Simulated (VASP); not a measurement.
# Si3As2 (P-4m2) in VASP: relaxation of cell and atoms with PBE

Aim: the relaxation of cell and atoms of Si3As2 with PBE.

All numbers are computed with VASP 6.6.1; they aren't measurements. Logs are shortened: lines on timing, memory, paths and dates and some standing lists are left out, and cuts for length are marked.

### Step 1. The cell of the first run

The structure is tetragonal, space group P-4m2 (No. 115). Conventional cell: a = 3.513 Å, b = 3.513 Å, c = 6.510 Å, α = 90.00°, β = 90.00°, γ = 90.00°. Si (site symmetry -4m2) has 4 As at 2.42 Å and 4 Si at 2.97 Å within 3.2 Å. Si (site symmetry 2mm) has 5 As at 2.45 to 2.59 Å and 6 Si at 2.97 to 3.02 Å within 3.2 Å. Within 3.2 Å of As (site symmetry 2mm) lie 7 Si at 2.42 to 2.59 Å.

The cell was generated, and may not be a known phase.

### Step 2. Relaxation of cell and atoms, PBE

INCAR

```
SYSTEM = Si3As2
PREC = Accurate
ENCUT = 500
EDIFF = 1E-7
ISMEAR = 0
SIGMA = 0.2
LREAL = .False.
LASPH = .True.
NELM = 120
ALGO = Normal
ISIF = 3
LWAVE = .False.
LCHARG = .False.
GGA = PE
IBRION = 2
NSW = 36
EDIFFG = -0.08
GGA_COMPAT = .False.
NELMIN = 4
```

KPOINTS

```
Automatic mesh
0
Gamma
  5 5 3
  0 0 0
```

POSCAR

```
Si3As2
1.0
    3.5128833700      0.0000000000      0.0000000000
    0.0000000000      3.5128833700      0.0000000000
    0.0000000000      0.0000000000      6.5096167900
Si As
3 2
Direct
    0.0000000000      0.0000000000      0.0000000000
    0.5000000000      0.0000000000      0.6316150300
    0.0000000000      0.5000000000      0.3683849700
    0.5000000000      0.0000000000      0.2560060200
    0.0000000000      0.5000000000      0.7439939800
```

Potentials or basis: VASP PAW PBE potentials, release 64 (Si, As).

Run with:

```
cat potpaw_PBE.64/Si/POTCAR potpaw_PBE.64/As/POTCAR > POTCAR
mpirun -np 1 vasp_std > vasp.out
```

OUTCAR:

```text
SYSTEM = Si3As2
   PREC = Accurate
   ENCUT = 500
   EDIFF = 1E-7
   ISMEAR = 0
   LREAL = .False.
   LASPH = .True.
   NELM = 120
   ISIF = 3
   GGA = PE
   IBRION = 2
   NSW = 36
   EDIFFG = -0.08
   NELMIN = 4

 ion  position               nearest neighbor table
   1  0.000  0.000  0.000-   4 2.42   5 2.42   5 2.42   4 2.42   3 2.97   2 2.97   2 2.97   3 2.97

   2  0.500  0.000  0.632-   4 2.45   5 2.59   5 2.59   5 2.59   5 2.59   1 2.97   1 2.97   3 3.02
                             3 3.02   3 3.02   3 3.02
   3  0.000  0.500  0.368-   5 2.45   4 2.59   4 2.59   4 2.59   4 2.59   1 2.97   1 2.97   2 3.02
                             2 3.02   2 3.02   2 3.02
   4  0.500  0.000  0.256-   1 2.42   1 2.42   2 2.45   3 2.59   3 2.59   3 2.59   3 2.59
   5  0.000  0.500  0.744-   1 2.42   1 2.42   3 2.45   2 2.59   2 2.59   2 2.59   2 2.59

  LATTYP: Found a simple tetragonal cell.
 ALAT       =     3.5128833700
 C/A-ratio  =     1.8530694317

  Lattice vectors:

 A1 = (   3.5128833700,   0.0000000000,   0.0000000000)
 A2 = (   0.0000000000,   3.5128833700,   0.0000000000)
 A3 = (   0.0000000000,   0.0000000000,   6.5096167900)

Analysis of symmetry for initial positions (statically):
=====================================================================
 Subroutine PRICEL returns:
 Original cell was already a primitive cell.

 Routine SETGRP: Setting up the symmetry group for a
 simple tetragonal supercell.

 Subroutine GETGRP returns: Found  8 space group operations
 (whereof  8 operations were pure point group operations)
 out of a pool of 16 trial point group operations.

The static configuration has the point symmetry D_2d.

Analysis of symmetry for dynamics (positions and initial velocities):
=====================================================================
 Subroutine PRICEL returns:
 Original cell was already a primitive cell.

 Routine SETGRP: Setting up the symmetry group for a
 simple tetragonal supercell.

 Subroutine GETGRP returns: Found  8 space group operations
 (whereof  8 operations were pure point group operations)
 out of a pool of 16 trial point group operations.

The dynamic configuration has the point symmetry D_2d.

 Subroutine INISYM returns: Found  8 space group operations
 (whereof  8 operations are pure point group operations),
 and found     1 'primitive' translations

----------------------------------------------------------------------------------------

                                     Primitive cell

  volume of cell :      80.3309

  direct lattice vectors                    reciprocal lattice vectors
     3.512883370  0.000000000  0.000000000     0.284666439  0.000000000  0.000000000
     0.000000000  3.512883370  0.000000000     0.000000000  0.284666439  0.000000000
     0.000000000  0.000000000  6.509616790     0.000000000  0.000000000  0.153618874

  length of vectors
     3.512883370  3.512883370  6.509616790     0.284666439  0.284666439  0.153618874

  position of ions in fractional coordinates (direct lattice)
     0.000000000  0.000000000  0.000000000
     0.500000000  0.000000000  0.631615030
     0.000000000  0.500000000  0.368384970
     0.500000000  0.000000000  0.256006020
     0.000000000  0.500000000  0.743993980

  ion indices of the primitive-cell ions
   primitive index   ion index
                 1           1
                 2           2
                 3           3
                 4           4
                 5           5

----------------------------------------------------------------------------------------

 KPOINTS: Automatic mesh

Automatic generation of k-mesh.
 Grid dimensions read from file:
 generate k-points for:    5    5    3

 Generating k-lattice:

  Cartesian coordinates                     Fractional coordinates (reciprocal lattice)
     0.056933288  0.000000000  0.000000000     0.200000000  0.000000000  0.000000000
     0.000000000  0.056933288  0.000000000     0.000000000  0.200000000  0.000000000
     0.000000000  0.000000000  0.051206291     0.000000000  0.000000000  0.333333333

  Length of vectors
     0.056933288  0.056933288  0.051206291

  Shift w.r.t. Gamma in fractional coordinates (k-lattice)
     0.000000000  0.000000000  0.000000000

 Subroutine IBZKPT returns following result:
 ===========================================

 Found     12 irreducible k-points:

 Following reciprocal coordinates:
            Coordinates               Weight
  0.000000  0.000000  0.000000      1.000000
  0.200000  0.000000  0.000000      4.000000
  0.400000  0.000000  0.000000      4.000000
  0.200000  0.200000  0.000000      4.000000
  0.400000  0.200000  0.000000      8.000000
  0.400000  0.400000  0.000000      4.000000
  0.000000  0.000000  0.333333      2.000000
  0.200000  0.000000  0.333333      8.000000
  0.400000  0.000000  0.333333      8.000000
  0.200000  0.200000  0.333333      8.000000
  0.400000  0.200000  0.333333     16.000000
  0.400000  0.400000  0.333333      8.000000
   k-points           NKPTS =     12   k-points in BZ     NKDIM =     12   number of bands    NBANDS=     15
   number of dos      NEDOS =    301   number of ions     NIONS =      5
   total plane-waves  NPLWV =  37632
   dimension x,y,z NGX =    28 NGY =   28 NGZ =   48
   dimension x,y,z NGXF=    56 NGYF=   56 NGZF=   96
   ions per type =               3   2
   NGX,Y,Z   is equivalent  to a cutoff of  13.25, 13.25, 12.26 a.u.
   NGXF,Y,Z  is equivalent  to a cutoff of  26.50, 26.50, 24.52 a.u.
 SYSTEM =  Si3As2
   PREC   = accura    normal or accurate (medium, high low for compatibility)
   ISTART =      0    job   : 0-new  1-cont  2-samecut
   ICHARG =      2    charge: 1-file 2-atom 10-const
   ISPIN  =      1    spin polarized calculation?
   LNONCOLLINEAR =      F non collinear calculations
   LSORBIT =      F    spin-orbit coupling
   LASPH  =      T    aspherical Exc in radial PAW
   ENCUT  =  500.0 eV  36.75 Ry    6.06 a.u.   6.40  6.40 11.87*2*pi/ulx,y,z
   NELM   =    120;   NELMIN=  4; NELMDL= -5     # of ELM steps
   EDIFF  = 0.1E-06   stopping-criterion for ELM
   LREAL  =      F    real-space projection
   EDIFFG = -.8E-01   stopping-criterion for IOM
   NSW    =     36    number of steps for IOM
   IBRION =      2    ionic relax: 0-MD 1-quasi-New 2-CG
   NFREE  =      1    steps in history (QN), initial steepest desc. (CG)
   ISIF   =      3    stress and relaxation
   ISYM   =      2    0-nonsym 1-usesym 2-fastsym
   POTIM  = 0.5000    time-step for ionic-motion
   TEBEG  =    0.0;   TEEND  =   0.0 temperature during run
   PSTRESS=    0.0 pullay stress
   NELECT =      22.0000    total number of electrons
   NUPDOWN=      -1.0000    fix difference up-down
   EMIN   =  10.00;   EMAX   =-10.00  energy-range for DOS
   EFERMI =   0.00;   METHOD = LEGACY
   ISMEAR =     0;   SIGMA  =   0.20  broadening in eV -4-tet -1-fermi 0-gaus
   EFERMI_NEDOS =   21; number of points for ismear=-14 and -15
   IALGO  =     38    algorithm
   IMIX   =      4    mixing-type and parameters
     AMIX     =   0.40;   BMIX     =  1.00
     AMIX_MAG =   1.60;   BMIX_MAG =  1.00
  volume/ion in A,a.u.               =      16.07       108.42
  Fermi-wavevector in a.u.,A,eV,Ry     =   1.063134  2.009032 15.378044  1.130254
  Thomas-Fermi vector in A             =   2.198609
   LORBIT       =      0    0 simple, 1 ext, 2 COOP (PROOUT), +10 PAW based schemes
   GGA     = PE    functional components
   LHFCALC =     F    Hartree Fock is set to
   AEXX    =    0.0000 exact exchange contribution
   IVDW    =     0    specifies the selected vdW correction
   LEPSILON=     F    determine dielectric tensor
   LRPA    =     F    only Hartree local field effects (RPA)
 conjugate gradient relaxation of ions
 non-spin polarized calculation
 Gauss-broadening in eV      SIGMA  =   0.20
  energy-cutoff  :      500.00
  volume of cell :       80.33
 maximum number of plane-waves:      2055
 NGX is ok and might be reduce to    28
   NGX = 13   NGY = 13   NGZ = 23

--------------------------------------- Ionic step        1  -------------------------------------------

 number of electron      22.0000001 magnetization

 Free energy of the ion-electron system (eV)
  ---------------------------------------------------
  ext. energy  EPLUGINS =         0.00000000
  ---------------------------------------------------
  free energy    TOTEN  =       -22.34918309 eV

  energy without entropy =      -22.30039013  energy(sigma->0) =      -22.32478661

------------------------ aborting loop because EDIFF is reached ----------------------------------------

  FORCE on cell =-STRESS in cart. coord.  units (eV):
  Direction    XX          YY          ZZ          XY          YZ          ZX
  --------------------------------------------------------------------------------------
  -------------------------------------------------------------------------------------
  Total        7.6401452      7.6401452     11.6567142      0.0000000      0.0000000      0.0000000
  in kB      152.3804711    152.3804711    232.4897681      0.0000000      0.0000000      0.0000000
  external PRESSURE =     179.0835701 kB  Pullay stress =       0.0000000 kB
[... 98 lines left out ...]
  FREE ENERGIE OF THE ION-ELECTRON SYSTEM (eV)
  ---------------------------------------------------
  free  energy   TOTEN  =       -23.1744860742 eV

  energy  without entropy=      -23.1174705046  energy(sigma->0) =      -23.14597829

 E-fermi :   6.0833     XC(G=0):  -9.9980

 val. band max:        6.0132137112   @ k =   0.4000   0.2000   0.3333
 cond. band min:       6.1759875376   @ k =   0.4000   0.4000   0.3333
 fundamental gap:      0.1627738265
 Fermi energy:         6.0832634770

 k-point     1 :       0.0000    0.0000    0.0000
  band No.  band energies     occupation
      1      -7.6641      2.00000
      2      -6.4385      2.00000
      3      -2.2229      2.00000
      4       1.3629      2.00000
      5       2.5919      2.00000
      6       2.5919      2.00000
      7       2.9640      2.00000
      8       3.7200      2.00000
      9       3.7200      2.00000
     10       4.2163      2.00000
     11       5.7522      1.98078
     12       6.7178      0.00001
     13       7.9083      0.00000
     14       7.9083      0.00000
     15       8.0582      0.00000
[... 181 lines left out ...]
 k-point    12 :       0.4000    0.4000    0.3333
  band No.  band energies     occupation
      1      -4.8988      2.00000
      2      -4.6459      2.00000
      3      -2.4796      2.00000
      4      -1.6513      2.00000
      5      -0.7817      2.00000
      6       0.0992      2.00000
      7       1.4345      2.00000
      8       1.8932      2.00000
      9       2.5385      2.00000
     10       3.8338      2.00000
     11       4.6669      2.00000
     12       5.5088      1.99995
     13       6.1760      0.51204
     14       8.3069      0.00000
     15       9.3398      0.00000

[... ionic steps 4 to 23 ...]

--------------------------------------- Ionic step       24  -------------------------------------------

 number of electron      21.9999998 magnetization

------------------------ aborting loop because EDIFF is reached ----------------------------------------

  FORCE on cell =-STRESS in cart. coord.  units (eV):
  Direction    XX          YY          ZZ          XY          YZ          ZX
  --------------------------------------------------------------------------------------
  -------------------------------------------------------------------------------------
  Total       -0.8491128     -0.8491128     -1.3080001      0.0000000      0.0000000      0.0000000
  in kB      -14.3717256    -14.3717256    -22.1386604      0.0000000      0.0000000      0.0000000
  external PRESSURE =     -16.9607038 kB  Pullay stress =       0.0000000 kB
[... 63 lines left out ...]
  energy  without entropy=      -23.7148971950  energy(sigma->0) =      -23.74534221

--------------------------------------- Ionic step       26  -------------------------------------------

 number of electron      21.9999998 magnetization

 Free energy of the ion-electron system (eV)
  ---------------------------------------------------
  ext. energy  EPLUGINS =         0.00000000
  ---------------------------------------------------
  free energy    TOTEN  =       -23.77790446 eV

  energy without entropy =      -23.72032571  energy(sigma->0) =      -23.74911509

 E-fermi :   6.8089     XC(G=0): -10.3295

 val. band max:        6.7764723987   @ k =   0.4000   0.2000   0.0000
 cond. band min:       6.8463340514   @ k =   0.4000   0.0000   0.0000
 fundamental gap:      0.0698616526
 Fermi energy:         6.8089340503

 k-point     1 :       0.0000    0.0000    0.0000
  band No.  band energies     occupation
      1      -7.2599      2.00000
      2      -5.5296      2.00000
      3      -2.3993      2.00000
      4       1.6388      2.00000
      5       3.4984      2.00000
      6       3.4984      2.00000
      7       4.5793      2.00000
      8       4.9817      2.00000
      9       4.9817      2.00000
     10       5.6140      2.00000
     11       5.8780      2.00000
     12       7.3632      0.00009
     13       8.1820      0.00000
     14       8.1820      0.00000
     15       8.6327      0.00000
[... 228 lines left out ...]
  FREE ENERGIE OF THE ION-ELECTRON SYSTEM (eV)
  ---------------------------------------------------
  free  energy   TOTEN  =       -23.7779044649 eV

  energy  without entropy=      -23.7203257108  energy(sigma->0) =      -23.74911509

 reached required accuracy - stopping structural energy minimisation
```

Run time: 7 min. Hardware: 1 thread of Intel Xeon 8259CL, shared host; peak memory 0.2 GiB.

Results:

- Free energy: -23.7779 eV
- Relaxed volume: 18.37 Å³/atom
- Relaxed cell: a = 3.635 Å, b = 3.635 Å, c = 6.950 Å, α = 90.00°, β = 90.00°, γ = 90.00°
- Space group after relaxing (to 0.1 Å): P-4m2 (No. 115)
- Energy gained by relaxing: 285.7 meV/atom
- Ionic steps: 26
- Pressure after relaxing: -0.6 GPa
- Largest force after relaxing: 0.073 eV/Å
- Band gap on the k mesh: zero (bands 11 and 12 overlap by 2.08 eV)

Forces on the atoms (eV/Å):
```
Si   0.000  0.000  0.000
Si   0.000  0.000 -0.024
Si   0.000  0.000  0.024
As   0.000  0.000 -0.073
As   0.000  0.000  0.073
```

Stress tensor (GPa, compression positive):
```
-0.68  0.00  0.00
 0.00 -0.68  0.00
 0.00  0.00 -0.33
```

The path:
| step | energy change (eV) | largest force (eV/Å) | pressure (GPa) | volume (Å³) |
| --- | --- | --- | --- | --- |
| 1 | 0.0000 | 0.9411 | 17.91 | 80.33 |
| 2 | -0.7282 | 0.3151 | -4.34 | 103.03 |
| 3 | -0.8253 | 0.4065 | -0.22 | 96.10 |
| 4 | -0.8252 | 0.4007 | -0.45 | 96.44 |
| 5 | -0.8418 | 0.3754 | -0.36 | 96.14 |
| 6 | -0.8831 | 0.2912 | 0.01 | 95.26 |
| 7 | -0.9139 | 0.3500 | 1.41 | 93.49 |
| 8 | -0.9245 | 0.3613 | 1.20 | 93.78 |
| 9 | -0.9548 | 0.3860 | 0.56 | 94.67 |
| 10 | -1.0031 | 0.3929 | -0.77 | 96.45 |
| 11 | -1.0464 | 0.3061 | -3.37 | 100.08 |
| 12 | -1.0625 | 0.3091 | -3.32 | 99.92 |
| 13 | -1.1099 | 0.3162 | -3.17 | 99.44 |
| 14 | -1.1829 | 0.3161 | -2.66 | 98.46 |
| 15 | -0.9891 | 1.0686 | -0.37 | 96.49 |
| 16 | -1.1901 | 0.3146 | -2.48 | 98.21 |
| 17 | -1.1921 | 0.3100 | -2.29 | 97.96 |
| 18 | -1.2182 | 0.3704 | -1.36 | 96.57 |
| 19 | -1.2477 | 0.5413 | 0.98 | 93.45 |
| 20 | -1.2771 | 0.5564 | 0.92 | 93.26 |
| 21 | -1.3267 | 0.4429 | 1.15 | 92.62 |
| 22 | -1.3554 | 0.3362 | -0.39 | 93.94 |
| 23 | -1.3647 | 0.2324 | -1.85 | 95.34 |
| 24 | -1.3865 | 0.1978 | -1.70 | 94.66 |
| 25 | -1.4266 | 0.0301 | -0.98 | 92.63 |
| 26 | -1.4287 | 0.0727 | -0.56 | 91.83 |

Final structure:
```
Si As
1.0
     3.63518    0.00000    0.00000
     0.00000    3.63518    0.00000
     0.00000    0.00000    6.94953
Si As
3 2
Direct
  0.00000 0.00000 0.00000
  0.50000 0.00000 0.74433
  0.00000 0.50000 0.25567
  0.50000 0.00000 0.33315
  0.00000 0.50000 0.66685
```

Caveat: the relaxation stopped at a loose force limit of 0.08 eV/Å, so its end isn't a converged minimum.

The gap in the log of VASP goes by the Fermi energy; the results here count the filled bands.